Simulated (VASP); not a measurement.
# In16CO24 (a cell with a defect) in VASP: further runs

In16CO24 (a cell with a defect) is run at these levels: PBE; tasks: single point.

All numbers are computed with VASP 6.6.1; they aren't measurements. Logs are shortened: lines on timing, memory, paths and dates and some standing lists are left out, and cuts for length are marked.

## 1. The cell of the first run

The cell holds a defect, 41 atoms: a = 8.910 Å, b = 8.910 Å, c = 8.910 Å, α = 109.47°, β = 109.47°, γ = 109.47°.

## 2. Single point, PBE

INCAR reads:

```
ALGO = Normal
EDIFF = 1E-6
ENCUT = 520
GGA = PE
GGA_COMPAT = False
ISIF = 2
ISMEAR = -1
LASPH = True
LCHARG = False
LREAL = Auto
LWAVE = False
NBANDS = 204
NELM = 120
PREC = Accurate
SIGMA = 0.01
```

KPOINTS reads:

```
k-points
0
Gamma
  1 1 1
```

POSCAR reads:

```
In16CO24
1.0
   -5.1442825100      5.1442825100      5.1442825100
    5.1442825100     -5.1442825100      5.1442825100
    5.1442825100      5.1442825100     -5.1442825100
In O C
16 24 1
Direct
    0.2717039216      0.5308368415      0.7486733073
    0.7222940079      0.4705083172      0.2583354100
    0.0076647341      0.5022694990      0.0077988204
    0.0052199685      0.0056815710      0.5032411956
    0.7542218424      0.2837805285      0.5430967937
    0.2264946311      0.7024942171      0.4631089555
    0.8243632248      0.0614827929      0.7812313898
    0.2164022874      0.9548152979      0.2501801359
    0.5393708339      0.7534908906      0.2748604947
    0.7691877508      0.8031522587      0.0500849085
    0.5008005296     -0.0019963120      0.0128050853
    0.4473056481      0.4262624942      0.4329501298
    0.2617368313      0.2174980489      0.9659432596
    0.4668513573      0.2121109001      0.7187591902
    0.9641598269      0.2527162119      0.2298669047
    0.0261048994      0.7478404736      0.7817314289
    0.5044550913      0.7252227228      0.5134199876
    0.7597934808      0.5376040912      0.5337119149
    0.5155691800      0.2308979167      0.9740689642
    0.7801752727      0.7327013236      0.2681783930
    0.2259416804      0.4478290652      0.4705074236
    0.2754192063      0.0081793310      0.0541492321
    0.4603999695      0.4683231973      0.2177973577
    0.9520663936      0.7217833643      0.9920907780
    0.7353149569      0.2287156244      0.2864444664
    0.9595390498      0.5013985367      0.2341632141
    0.2297746823      0.9504848294      0.5064570647
    0.0675741980      0.2838835910      0.0292915813
    0.0345346543      0.4907279456      0.7691671823
    0.7372386634      1.0168542974      0.9880331850
    0.2787856090      0.7330339059      0.2359206701
    1.0197575699      0.9681750584      0.7334953467
    0.7381896587      0.2660879571      0.7839233588
    0.2629373608      0.7701415922      0.7316261550
    0.2606657880      0.2865347102      0.7397183089
    0.4964246745      0.7463790911      0.0201003749
    0.0245032435      0.0522238462      0.2837502079
    0.7640414032      0.0311410254      0.5012169830
    0.5999543652      0.6650936715      0.7346844491
    0.4656898923      0.2153927100      0.4727277404
    0.6320500675      0.7801331795      0.6764576220
```

Potentials or basis: VASP PAW PBE potentials, release 64 (In_d, O, C).

The run is started by

```sh
$ cat potpaw_PBE.64/In_d/POTCAR potpaw_PBE.64/O/POTCAR potpaw_PBE.64/C/POTCAR > POTCAR
$ mpirun -np 1 vasp_gam > vasp.out
```

OUTCAR:

```text
EDIFF = 1E-6
   ENCUT = 520
   GGA = PE
   ISIF = 2
   ISMEAR = -1
   LASPH = True
   LREAL = Auto
   NELM = 120
   PREC = Accurate

 ion  position               nearest neighbor table
   1  0.272  0.531  0.749-  29 2.10  35 2.12  36 2.16  21 2.18  34 2.21  39 2.83   6 3.36  16 3.39
                            11 3.41  10 3.65  12 3.66  14 3.78   5 3.79  15 3.80   3 3.81   4 3.82
   2  0.722  0.471  0.258-  26 2.13  20 2.18  18 2.20  23 2.23  19 2.24  25 2.29  12 3.30  15 3.36
                            13 3.39   9 3.42  11 3.44   5 3.45   6 3.69  16 3.82   4 3.90   3 3.91
   3  0.008  0.502  0.008-  29 2.19  33 2.19  31 2.20  26 2.20  24 2.21  28 2.23   7 3.23   8 3.30
                             6 3.32   5 3.39  16 3.43  15 3.45   1 3.81   9 3.87   2 3.91  13 3.93
   4  0.005  0.006  0.503-  32 2.16  37 2.18  27 2.21  20 2.21  38 2.23  35 2.32  10 3.31  14 3.37
                             7 3.37  13 3.38   9 3.39   8 3.40  15 3.80   1 3.82   6 3.83   5 3.86
   5  0.754  0.284  0.543-  25 2.11  29 2.19  38 2.19  40 2.24  33 2.25  18 2.28  12 3.38   3 3.39
                            16 3.39   7 3.40  14 3.41   2 3.45   1 3.79  15 3.83   4 3.86  11 3.87
   6  0.226  0.702  0.463-  27 2.10  26 2.13  34 2.14  17 2.29  21 2.29  31 2.30  15 3.29   3 3.32
                             1 3.36   8 3.40  12 3.63   9 3.68   2 3.69  14 3.71  16 3.81   4 3.83
   7  0.824  0.061  0.781-  28 2.13  41 2.15  33 2.20  32 2.26  38 2.27  30 2.32  17 2.79   3 3.23
                            13 3.23  15 3.34   4 3.37   5 3.40   9 3.71  16 3.79  14 3.80  10 3.87
   8  0.216  0.955  0.250-  22 2.13  40 2.19  31 2.20  37 2.22  24 2.26  27 2.26   3 3.30  10 3.31
                             6 3.40   4 3.40  14 3.42  16 3.43  12 3.46  11 3.81   9 3.85   5 3.95
   9  0.539  0.753  0.275-  36 2.15  31 2.16  38 2.21  23 2.22  20 2.23  17 2.33  10 3.33   4 3.39
                             2 3.42  12 3.62   6 3.68  11 3.70   7 3.71   1 3.85   8 3.85   3 3.87
  10  0.769  0.803  0.050-  24 2.13  37 2.20  36 2.21  20 2.22  30 2.23  39 2.31  41 3.05  15 3.30
                             4 3.31   8 3.31   9 3.33  11 3.39   1 3.65  16 3.85   7 3.87   3 3.94
  11  0.501  0.998  0.013-  30 2.15  19 2.18  22 2.18  25 2.22  36 2.25  34 2.26  13 3.36  15 3.38
                            10 3.39   1 3.41   2 3.44  16 3.46   9 3.70  14 3.71   8 3.81   5 3.87
  12  0.447  0.426  0.433-  40 2.07  23 2.10  21 2.17  39 2.33  18 2.33  17 2.33  41 2.64   2 3.30
                             5 3.38  13 3.42   8 3.46  15 3.56   9 3.62   6 3.63  14 3.65   1 3.66
  13  0.262  0.217  0.966-  23 2.13  32 2.15  28 2.18  19 2.20  22 2.28  35 2.29   7 3.23  14 3.30
                            11 3.36   4 3.38   2 3.39  12 3.42  16 3.45   1 3.89   9 3.91   3 3.93
  14  0.467  0.212  0.719-  19 2.10  33 2.13  27 2.14  35 2.19  40 2.20  13 3.30   4 3.37   5 3.41
                             8 3.42  12 3.65   6 3.71  11 3.71   1 3.78   7 3.80   2 3.93   3 3.94
  15  0.964  0.253  0.230-  30 2.10  21 2.13  37 2.18  26 2.22  25 2.22  28 2.32   6 3.29  10 3.30
                             7 3.34   2 3.36  11 3.38   3 3.45  12 3.56   1 3.80   4 3.80   5 3.83
  16  0.026  0.748  0.782-  32 2.16  18 2.19  24 2.24  34 2.26  29 2.28  22 2.33   1 3.39   5 3.39
                             8 3.43   3 3.43  13 3.45  11 3.46   7 3.79   6 3.81   2 3.82  10 3.85
  17  0.504  0.725  0.513-  41 1.30   6 2.29   9 2.33  12 2.33   7 2.79
  18  0.760  0.538  0.534-  16 2.19   2 2.20   5 2.28  12 2.33
  19  0.516  0.231  0.974-  14 2.10  11 2.18  13 2.20   2 2.24
  20  0.780  0.733  0.268-   2 2.18   4 2.21  10 2.22   9 2.23
  21  0.226  0.448  0.471-  15 2.13  12 2.17   1 2.18   6 2.29
  22  0.275  0.008  0.054-   8 2.13  11 2.18  13 2.28  16 2.33
  23  0.460  0.468  0.218-  12 2.10  13 2.13   9 2.22   2 2.23
[... 15 lines left out ...]
  39  0.600  0.665  0.735-  41 1.29  10 2.31  12 2.33   1 2.83
  40  0.466  0.215  0.473-  12 2.07   8 2.19  14 2.20   5 2.24
  41  0.632  0.780  0.676-  39 1.29  17 1.30   7 2.15  12 2.64  10 3.05

  LATTYP: Found a body centered cubic cell.
 ALAT       =    10.2885650200

  Lattice vectors:

 A1 = (  -5.1442825100,   5.1442825100,   5.1442825100)
 A2 = (   5.1442825100,  -5.1442825100,   5.1442825100)
 A3 = (   5.1442825100,   5.1442825100,  -5.1442825100)

Analysis of symmetry for initial positions (statically):
=====================================================================
 Subroutine PRICEL returns:
 Original cell was already a primitive cell.

 Routine SETGRP: Setting up the symmetry group for a
 body centered cubic supercell.

 Subroutine GETGRP returns: Found  1 space group operations
 (whereof  1 operations were pure point group operations)
 out of a pool of 48 trial point group operations.

The static configuration has the point symmetry C_1 .

Analysis of symmetry for dynamics (positions and initial velocities):
=====================================================================
 Subroutine PRICEL returns:
 Original cell was already a primitive cell.

 Routine SETGRP: Setting up the symmetry group for a
 body centered cubic supercell.

 Subroutine GETGRP returns: Found  1 space group operations
[... 111 lines left out ...]

 KPOINTS: k-points

Automatic generation of k-mesh.
 Grid dimensions read from file:
 generate k-points for:    1    1    1

 Generating k-lattice:

  Cartesian coordinates                     Fractional coordinates (reciprocal lattice)
     0.000000000  0.097195284  0.097195284     1.000000000  0.000000000  0.000000000
     0.097195284  0.000000000  0.097195284     0.000000000  1.000000000  0.000000000
     0.097195284  0.097195284  0.000000000     0.000000000  0.000000000  1.000000000

  Length of vectors
     0.137454889  0.137454889  0.137454889

  Shift w.r.t. Gamma in fractional coordinates (k-lattice)
     0.000000000  0.000000000  0.000000000

 Subroutine IBZKPT returns following result:
 ===========================================

 Found      1 irreducible k-points:

 Following reciprocal coordinates:
            Coordinates               Weight
  0.000000  0.000000  0.000000      1.000000
   k-points           NKPTS =      1   k-points in BZ     NKDIM =      1   number of bands    NBANDS=    204
   number of dos      NEDOS =    301   number of ions     NIONS =     41
   total plane-waves  NPLWV = 343000
   dimension x,y,z NGX =    70 NGY =   70 NGZ =   70
   dimension x,y,z NGXF=   140 NGYF=  140 NGZF=  140
   ions per type =              16  24   1
   NGX,Y,Z   is equivalent  to a cutoff of  13.06, 13.06, 13.06 a.u.
   NGXF,Y,Z  is equivalent  to a cutoff of  26.12, 26.12, 26.12 a.u.
 SYSTEM =  unknown system
   PREC   = accura    normal or accurate (medium, high low for compatibility)
   ISTART =      0    job   : 0-new  1-cont  2-samecut
   ICHARG =      2    charge: 1-file 2-atom 10-const
   ISPIN  =      1    spin polarized calculation?
   LNONCOLLINEAR =      F non collinear calculations
   LSORBIT =      F    spin-orbit coupling
   LASPH  =      T    aspherical Exc in radial PAW
   ENCUT  =  520.0 eV  38.22 Ry    6.18 a.u.  16.57 16.57 16.57*2*pi/ulx,y,z
   NELM   =    120;   NELMIN=  2; NELMDL= -5     # of ELM steps
   EDIFF  = 0.1E-05   stopping-criterion for ELM
   LREAL  =      T    real-space projection
   EDIFFG = 0.1E-04   stopping-criterion for IOM
   NSW    =      0    number of steps for IOM
[... 5 lines left out ...]
   TEBEG  =    0.0;   TEEND  =   0.0 temperature during run
   PSTRESS=    0.0 pullay stress
   NELECT =     356.0000    total number of electrons
   NUPDOWN=      -1.0000    fix difference up-down
   EMIN   =  10.00;   EMAX   =-10.00  energy-range for DOS
   EFERMI =   0.00;   METHOD = LEGACY
   ISMEAR =    -1;   SIGMA  =   0.01  broadening in eV -4-tet -1-fermi 0-gaus
   EFERMI_NEDOS =   21; number of points for ismear=-14 and -15
   IALGO  =     38    algorithm
   IMIX   =      4    mixing-type and parameters
     AMIX     =   0.40;   BMIX     =  1.00
     AMIX_MAG =   1.60;   BMIX_MAG =  1.00
  volume/ion in A,a.u.               =      13.28        89.63
  Fermi-wavevector in a.u.,A,eV,Ry     =   1.420845  2.685008 27.467447  2.018800
  Thomas-Fermi vector in A             =   2.541717
   LORBIT       =      0    0 simple, 1 ext, 2 COOP (PROOUT), +10 PAW based schemes
   GGA     = PE    functional components
   LHFCALC =     F    Hartree Fock is set to
   AEXX    =    0.0000 exact exchange contribution
   IVDW    =     0    specifies the selected vdW correction
   LEPSILON=     F    determine dielectric tensor
   LRPA    =     F    only Hartree local field effects (RPA)
 non-spin polarized calculation
  energy-cutoff  :      520.00
  volume of cell :      544.55
 maximum number of plane-waves:      7314
 NGX is ok and might be reduce to    70
   NGX = 33   NGY = 33   NGZ = 33

 number of electron     356.0000003 magnetization

 Free energy of the ion-electron system (eV)
  ---------------------------------------------------
  ext. energy  EPLUGINS =         0.00000000
  ---------------------------------------------------
  free energy    TOTEN  =      -228.78343594 eV

  energy without entropy =     -228.78343594  energy(sigma->0) =     -228.78343594

 E-fermi :   6.9014     XC(G=0): -10.8652

 val. band max:        6.6181790274   @ k =   0.0000   0.0000   0.0000
 cond. band min:       8.8878824319   @ k =   0.0000   0.0000   0.0000
 fundamental gap:      2.2697034046
 Fermi energy:         6.9014194989

 k-point     1 :       0.0000    0.0000    0.0000
  band No.  band energies     occupation
      1     -16.7547      2.00000
      2     -14.2104      2.00000
      3     -12.4727      2.00000
      4     -12.1979      2.00000
      5     -12.0757      2.00000
      6     -11.9778      2.00000
[... 182 lines left out ...]
    189      10.5499      0.00000
    190      10.5774      0.00000
 [bands above 190 left out]

------------------------ aborting loop because EDIFF is reached ----------------------------------------

  FORCE on cell =-STRESS in cart. coord.  units (eV):
  Direction    XX          YY          ZZ          XY          YZ          ZX
  --------------------------------------------------------------------------------------
  -------------------------------------------------------------------------------------
  Total       27.3206204     23.8044264     24.4705445      3.8118577      2.6650756      2.6836621
  in kB       80.3834638     70.0380231     71.9978938     11.2153502      7.8412571      7.8959427
  external PRESSURE =      74.1397936 kB  Pullay stress =       0.0000000 kB

 VOLUME and BASIS-vectors are now :
 -----------------------------------------------------------------------------
  energy-cutoff  :      520.00
  volume of cell :      544.55
      direct lattice vectors                 reciprocal lattice vectors
    -5.144282510  5.144282510  5.144282510     0.000000000  0.097195284  0.097195284
     5.144282510 -5.144282510  5.144282510     0.097195284  0.000000000  0.097195284
     5.144282510  5.144282510 -5.144282510     0.097195284  0.097195284  0.000000000

 POSITION                                       TOTAL-FORCE (eV/Angst)
 -----------------------------------------------------------------------------------
      5.18444      2.51833      0.27711        -0.012268      0.014940      0.004805
      0.03369      2.62421      4.80716        -0.001172     -0.004649     -0.001569
      2.58451     -2.50427      2.58313         0.007535      0.005870      0.003879
      2.59119      2.58644     -2.53273         0.004564      0.000150      0.005709
      0.37376      5.21393      2.54593         0.006478     -0.000448     -0.006543
      4.83104     -0.06631      2.39662        -0.016826      0.008032      0.009731
[... 33 lines left out ...]
      1.14425      3.71944      1.07184        -0.013370      0.015280     -0.009166
      4.24167      2.71811      3.78478         0.133615      0.104712      0.260387
 -----------------------------------------------------------------------------------
    total drift:                               -0.020477     -0.020871     -0.014367

  FREE ENERGIE OF THE ION-ELECTRON SYSTEM (eV)
  ---------------------------------------------------
  free  energy   TOTEN  =      -228.7834359396 eV

  energy  without entropy=     -228.7834359396  energy(sigma->0) =     -228.78343594
```

It took 5 min on 1 thread of Intel Xeon Platinum 8488C (Sapphire Rapids), shared host; peak memory 0.68 GiB.

Results:

```
Free energy            : -228.7834 eV
Pressure               : 7.4 GPa
Largest force          : 0.311 eV/Å
Band gap on the k mesh : 2.27 eV
```

Forces in eV/Å, atoms in the order of the input:
```
In  -0.012  0.015  0.005
In  -0.001 -0.005 -0.002
In   0.008  0.006  0.004
In   0.005  0.000  0.006
In   0.006  0.000 -0.007
In  -0.017  0.008  0.010
In  -0.016  0.002 -0.043
In   0.015 -0.003 -0.005
In   0.020  0.012 -0.023
In  -0.027 -0.005 -0.019
In  -0.010 -0.002 -0.008
In  -0.014 -0.003 -0.011
In  -0.002 -0.005 -0.002
In   0.004  0.002  0.013
In   0.002  0.005  0.015
In   0.004  0.004 -0.005
O   -0.082 -0.266 -0.007
O    0.021 -0.006 -0.004
O    0.000  0.011  0.012
O   -0.013  0.009 -0.002
O    0.002  0.009  0.005
O    0.005 -0.004  0.005
O    0.005 -0.021  0.014
O   -0.007 -0.008 -0.006
O   -0.005 -0.003 -0.002
O   -0.008 -0.018 -0.003
O    0.002 -0.007  0.000
O    0.024  0.024  0.014
O    0.002  0.000 -0.009
O   -0.043 -0.029  0.002
O   -0.004  0.008  0.004
O   -0.009 -0.006 -0.015
O   -0.002  0.001  0.002
O    0.012  0.002  0.013
O    0.005 -0.006 -0.009
O   -0.002 -0.009  0.001
O    0.013  0.010  0.030
O    0.006 -0.002 -0.004
O   -0.009  0.164 -0.222
O   -0.013  0.015 -0.009
C    0.134  0.105  0.260
```

Caveat: the k points lie up to 0.86 Å⁻¹ apart; spin-orbit coupling is left out, which moves the levels of the heavy elements.

(Continued in part 2 of 2.)
